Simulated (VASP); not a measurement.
# NbH2 (R3m) in VASP: further runs, part 2 of 4

VASP 6.6.1. The steps go on from the part before.

## Step 3: Electric field gradients, r2SCAN (shortest bond scaled by 0.82)

POSCAR

```
NbH2
1.0
    0.0000000000      2.2815000000      2.2815000000
    2.2815000000      0.0000000000      2.2815000000
    2.2815000000      2.2815000000      0.0000000000
Nb H
1 2
Direct
   -0.0675000000      0.0225000000      0.0225000000
    0.3175000000      0.2275000000      0.2275000000
    0.7500000000      0.7500000000      0.7500000000
```

INCAR.step1

```
SYSTEM = NbH2
ALGO = Normal
EDIFF = 1E-5
ENCUT = 440
GGA = PE
GGA_COMPAT = .False.
ISMEAR = -1
LASPH = .True.
LCHARG = .False.
LREAL = .False.
LWAVE = .True.
NBANDS = 14
NELM = 120
PREC = Accurate
SIGMA = 0.05
```

INCAR.step2

```
SYSTEM = NbH2
ALGO = Normal
EDIFF = 1E-8
ENCUT = 440
GGA_COMPAT = .False.
ISIF = 2
ISMEAR = -1
ISTART = 1
LASPH = .True.
LCHARG = .False.
LEFG = .True.
LMIXTAU = .True.
LREAL = .False.
LWAVE = .False.
METAGGA = R2SCAN
NBANDS = 14
NELM = 120
PREC = Accurate
SIGMA = 0.05
```

KPOINTS

```
k-points
0
Gamma
  11 11 11
  0 0 0
```

Potentials or basis: VASP PAW PBE potentials, release 64 (Nb_sv, H).

Run with:

```sh
cat potpaw_PBE.64/Nb_sv/POTCAR potpaw_PBE.64/H/POTCAR > POTCAR
cp INCAR.step1 INCAR
mpirun -np 1 vasp_std > vasp.out
cp INCAR.step2 INCAR
mpirun -np 1 vasp_std > vasp.out
```

OUTCAR:

```text
SYSTEM = NbH2
   EDIFF = 1E-8
   ENCUT = 440
   ISIF = 2
   ISMEAR = -1
   ISTART = 1
   LASPH = .True.
   LREAL = .False.
   METAGGA = R2SCAN
   NELM = 120
   PREC = Accurate

 ion  position               nearest neighbor table
   1  0.932  0.023  0.023-   2 1.62   3 1.92   3 1.92   3 1.92
   2  0.318  0.227  0.227-   1 1.62
   3  0.750  0.750  0.750-   1 1.92   1 1.92   1 1.92

  LATTYP: Found a face centered cubic cell.
 ALAT       =     4.5630000000

  Lattice vectors:

 A1 = (   0.0000000000,   2.2815000000,   2.2815000000)
 A2 = (   2.2815000000,   0.0000000000,   2.2815000000)
 A3 = (   2.2815000000,   2.2815000000,   0.0000000000)

[... 625 lines left out ...]

 Electric field gradients (V/A^2)
---------------------------------------------------------------------
 ion       V_xx      V_yy      V_zz      V_xy      V_xz      V_yz
---------------------------------------------------------------------
   1       0.000    -0.000    -0.000    25.527    25.527   -25.528
   2      -0.000     0.000     0.000    -7.866    -7.866     7.863
   3      -0.000     0.000     0.000     2.016     2.016    -2.019
---------------------------------------------------------------------

 Electric field gradients after diagonalization (V/A^2)
 (convention: |V_zz| > |V_xx| > |V_yy|)
----------------------------------------------------------------------
 ion       V_xx      V_yy      V_zz     asymmetry (V_yy - V_xx)/ V_zz
----------------------------------------------------------------------
   1      25.528    25.527   -51.055       0.000
   2      -7.867    -7.863    15.730       0.000
   3       2.019     2.015    -4.035       0.001
----------------------------------------------------------------------

           NMR quadrupolar parameters

 Cq : quadrupolar parameter    Cq=e*Q*V_zz/h
 eta: asymmetry parameters     (V_yy - V_xx)/ V_zz
 Q  : nuclear electric quadrupole moment in mb (millibarn)
----------------------------------------------------------------------
 ion       Cq(MHz)       eta       Q (mb)
----------------------------------------------------------------------
   1      -0.123       0.000       1.000
   2       0.038       0.000       1.000
   3      -0.010       0.001       1.000
----------------------------------------------------------------------
```

Wall time 79 s (1 thread of Intel Xeon 6975P-C (Granite Rapids), shared host); peak memory 0.16 GiB.

What came out:

```
Free energy                             : -32.0260 eV
Pressure                                : 5.1 GPa
Largest force                           : 4.163 eV/Å
Band gap on the k mesh                  : zero (an odd number of electrons rules out a gap without spin polarisation)
Largest electric field gradient by atom : Nb -51.1; H +15.7, -4.0 V/Å²
```

Forces on the atoms (eV/Å):
```
Nb  -2.403  2.403  2.403
H    2.163 -2.163 -2.163
H    0.240 -0.240 -0.240
```

Stress tensor (GPa, compression positive):
```
 5.08 -8.96 -8.96
-8.96  5.08  8.96
-8.96  8.96  5.08
```

Levels at points of the mesh, in eV from the Fermi level:
| k point | band 4 | band 5 | band 6 | band 7 | band 8 | band 9 | band 10 | band 11 | band 12 | band 13 |
| --- | --- | --- | --- | --- | --- | --- | --- | --- | --- | --- |
| (0.00, 0.00, 0.00) | -32.33 | -11.22 | -3.85 | -1.30 | -1.30 | 1.26 | 1.31 | 1.31 | 12.16 | 14.07 |

Electric field gradients, principal values (V/Å²):
```csv
atom,least,middle,greatest (by size)
1 Nb,25.527,25.528,-51.055
2 H,-7.863,-7.867,15.730
3 H,2.015,2.019,-4.035
```

Caveat: the cell differs from its parent crystal (shortest bond scaled by 0.82); the cell stands under pressure; without QUAD_EFG the Cq values of the log hold for a quadrupole moment of 1 mb, not for the nuclei; the PAW data sets were made with another functional, which shifts forces and pressure a little.

## Step 4: Electric field gradients, r2SCAN (shortest bond scaled by 0.76)

POSCAR

```
NbH2
1.0
    0.0000000000      2.2815000000      2.2815000000
    2.2815000000      0.0000000000      2.2815000000
    2.2815000000      2.2815000000      0.0000000000
Nb H
1 2
Direct
   -0.0900000000      0.0300000000      0.0300000000
    0.3400000000      0.2200000000      0.2200000000
    0.7500000000      0.7500000000      0.7500000000
```

INCAR.step1

```
SYSTEM = NbH2
  ALGO = Normal
  EDIFF = 1E-5
  ENCUT = 440
  GGA = PE
  GGA_COMPAT = .False.
  ISMEAR = -1
  LASPH = .True.
  LCHARG = .False.
  LREAL = .False.
  LWAVE = .True.
  NBANDS = 14
  NELM = 120
  PREC = Accurate
  SIGMA = 0.05
```

INCAR.step2

```
SYSTEM = NbH2
  ALGO = Normal
  EDIFF = 1E-8
  ENCUT = 440
  GGA_COMPAT = .False.
  ISIF = 2
  ISMEAR = -1
  ISTART = 1
  LASPH = .True.
  LCHARG = .False.
  LEFG = .True.
  LMIXTAU = .True.
  LREAL = .False.
  LWAVE = .False.
  METAGGA = R2SCAN
  NBANDS = 14
  NELM = 120
  PREC = Accurate
  SIGMA = 0.05
```

KPOINTS is that of step 3.

Potentials or basis: VASP PAW PBE potentials, release 64 (Nb_sv, H).

Run with:

```sh
cat potpaw_PBE.64/Nb_sv/POTCAR potpaw_PBE.64/H/POTCAR > POTCAR
cp INCAR.step1 INCAR
mpirun -np 1 vasp_std > vasp.out
cp INCAR.step2 INCAR
mpirun -np 1 vasp_std > vasp.out
```

OUTCAR:

```text
SYSTEM = NbH2
   EDIFF = 1E-8
   ENCUT = 440
   ISIF = 2
   ISMEAR = -1
   ISTART = 1
   LASPH = .True.
   LREAL = .False.
   METAGGA = R2SCAN
   NELM = 120
   PREC = Accurate

 ion  position               nearest neighbor table
   1  0.910  0.030  0.030-   2 1.50   3 1.91   3 1.91   3 1.91
   2  0.340  0.220  0.220-   1 1.50
   3  0.750  0.750  0.750-   1 1.91   1 1.91   1 1.91

  LATTYP: Found a face centered cubic cell.
 ALAT       =     4.5630000000

  Lattice vectors:

 A1 = (   0.0000000000,   2.2815000000,   2.2815000000)
 A2 = (   2.2815000000,   0.0000000000,   2.2815000000)
 A3 = (   2.2815000000,   2.2815000000,   0.0000000000)

Analysis of symmetry for initial positions (statically):
=====================================================================
 Subroutine PRICEL returns:
 Original cell was already a primitive cell.

 Routine SETGRP: Setting up the symmetry group for a
 face centered cubic supercell.

 Subroutine GETGRP returns: Found  6 space group operations
 (whereof  6 operations were pure point group operations)
 out of a pool of 48 trial point group operations.

The static configuration has the point symmetry C_3v.

Analysis of symmetry for dynamics (positions and initial velocities):
=====================================================================
 Subroutine PRICEL returns:
 Original cell was already a primitive cell.

 Routine SETGRP: Setting up the symmetry group for a
 face centered cubic supercell.

 Subroutine GETGRP returns: Found  6 space group operations
 (whereof  6 operations were pure point group operations)
 out of a pool of 48 trial point group operations.

[... 562 lines left out ...]
     13      20.7735      0.00000
     14      23.1862      0.00000

 [... further k-points ...]

------------------------ aborting loop because EDIFF is reached ----------------------------------------

  FORCE on cell =-STRESS in cart. coord.  units (eV):
  Direction    XX          YY          ZZ          XY          YZ          ZX
  --------------------------------------------------------------------------------------
  -------------------------------------------------------------------------------------
  Total        1.8909896      1.8909896      1.8909896     -2.4032766      2.4032766     -2.4032766
  in kB      127.5581801    127.5581801    127.5581801   -162.1148995    162.1148995   -162.1148995
  external PRESSURE =     127.5581801 kB  Pullay stress =       0.0000000 kB

 VOLUME and BASIS-vectors are now :
 -----------------------------------------------------------------------------
  energy-cutoff  :      440.00
  volume of cell :       23.75
      direct lattice vectors                 reciprocal lattice vectors
     0.000000000  2.281500000  2.281500000    -0.219154065  0.219154065  0.219154065
     2.281500000  0.000000000  2.281500000     0.219154065 -0.219154065  0.219154065
     2.281500000  2.281500000  0.000000000     0.219154065  0.219154065 -0.219154065

 POSITION                                       TOTAL-FORCE (eV/Angst)
 -----------------------------------------------------------------------------------
      0.13689      2.14461      2.14461        -4.157917      4.157917      4.157917
      1.00386      1.27764      1.27764         3.834709     -3.834709     -3.834709
      3.42225      3.42225      3.42225         0.323209     -0.323209     -0.323209
 -----------------------------------------------------------------------------------
    total drift:                               -0.000461      0.000461      0.000461

  FREE ENERGIE OF THE ION-ELECTRON SYSTEM (eV)
  ---------------------------------------------------
  free  energy   TOTEN  =       -31.3929333783 eV

  energy  without entropy=      -31.3828882197  energy(sigma->0) =      -31.38791080

 Electric field gradients (V/A^2)
---------------------------------------------------------------------
 ion       V_xx      V_yy      V_zz      V_xy      V_xz      V_yz
---------------------------------------------------------------------
   1      -0.000     0.000     0.000    33.293    33.293   -33.294
   2       0.000    -0.000    -0.000   -12.243   -12.243    12.242
   3       0.000    -0.000    -0.000     2.586     2.586    -2.589
---------------------------------------------------------------------

 Electric field gradients after diagonalization (V/A^2)
 (convention: |V_zz| > |V_xx| > |V_yy|)
----------------------------------------------------------------------
 ion       V_xx      V_yy      V_zz     asymmetry (V_yy - V_xx)/ V_zz
----------------------------------------------------------------------
   1      33.294    33.292   -66.586       0.000
   2     -12.244   -12.242    24.486       0.000
   3       2.589     2.586    -5.175       0.001
----------------------------------------------------------------------

           NMR quadrupolar parameters

 Cq : quadrupolar parameter    Cq=e*Q*V_zz/h
 eta: asymmetry parameters     (V_yy - V_xx)/ V_zz
 Q  : nuclear electric quadrupole moment in mb (millibarn)
----------------------------------------------------------------------
 ion       Cq(MHz)       eta       Q (mb)
----------------------------------------------------------------------
   1      -0.161       0.000       1.000
   2       0.059       0.000       1.000
   3      -0.013       0.001       1.000
----------------------------------------------------------------------
```

OSZICAR.step1:

```text
N       E                     dE             d eps       ncg     rms          rms(c)
DAV:   1     0.990112047066E+02    0.99011E+02   -0.69057E+03  4104   0.916E+02
DAV:   2    -0.125355656682E+02   -0.11155E+03   -0.10585E+03  4850   0.338E+02
DAV:   3    -0.178428906156E+02   -0.53073E+01   -0.51280E+01  7280   0.560E+01
DAV:   4    -0.179522482916E+02   -0.10936E+00   -0.10914E+00  4726   0.699E+00
DAV:   5    -0.179543914777E+02   -0.21432E-02   -0.21430E-02  6292   0.102E+00    0.106E+01
DAV:   6    -0.167015254716E+02    0.12529E+01   -0.13608E+00  6300   0.135E+01    0.349E+00
DAV:   7    -0.165374644743E+02    0.16406E+00   -0.37421E-01  6544   0.587E+00    0.857E-01
DAV:   8    -0.165354091311E+02    0.20553E-02   -0.33299E-02  5218   0.217E+00    0.307E-01
DAV:   9    -0.165359991595E+02   -0.59003E-03   -0.34917E-03  6386   0.548E-01    0.961E-02
DAV:  10    -0.165359428407E+02    0.56319E-04   -0.22098E-04  4322   0.150E-01    0.160E-02
DAV:  11    -0.165359398409E+02    0.29998E-05   -0.10874E-05  3750   0.322E-02
   1 F= -.16535940E+02 E0= -.16530675E+02  d E =-.105306E-01
```

Run time: 79 s. Hardware: 1 thread of Intel Xeon 6975P-C (Granite Rapids), shared host; peak memory 0.16 GiB.

Results:

* Free energy: -31.3929 eV
* Pressure: 12.8 GPa
* Largest force: 7.202 eV/Å
* Band gap on the k mesh: zero (an odd number of electrons rules out a gap without spin polarisation)
* Largest electric field gradient by atom: Nb -66.6; H +24.5, -5.2 V/Å²

Forces on the atoms (eV/Å):
```
Nb  -4.158  4.158  4.158
H    3.835 -3.835 -3.835
H    0.323 -0.323 -0.323
```

Stress tensor (GPa, compression positive):
```
 12.76 -16.21 -16.21
-16.21  12.76  16.21
-16.21  16.21  12.76
```

Electric field gradients, principal values (V/Å²):
```tsv
atom	least	middle	greatest (by size)
1 Nb	33.292	33.294	-66.586
2 H	-12.242	-12.244	24.486
3 H	2.586	2.589	-5.175
```

Caveat: the cell differs from its parent crystal (shortest bond scaled by 0.76); the cell stands under pressure; without QUAD_EFG the Cq values of the log hold for a quadrupole moment of 1 mb, not for the nuclei; the PAW data sets were made with another functional, which shifts forces and pressure a little.

(Continued in part 3 of 4.)
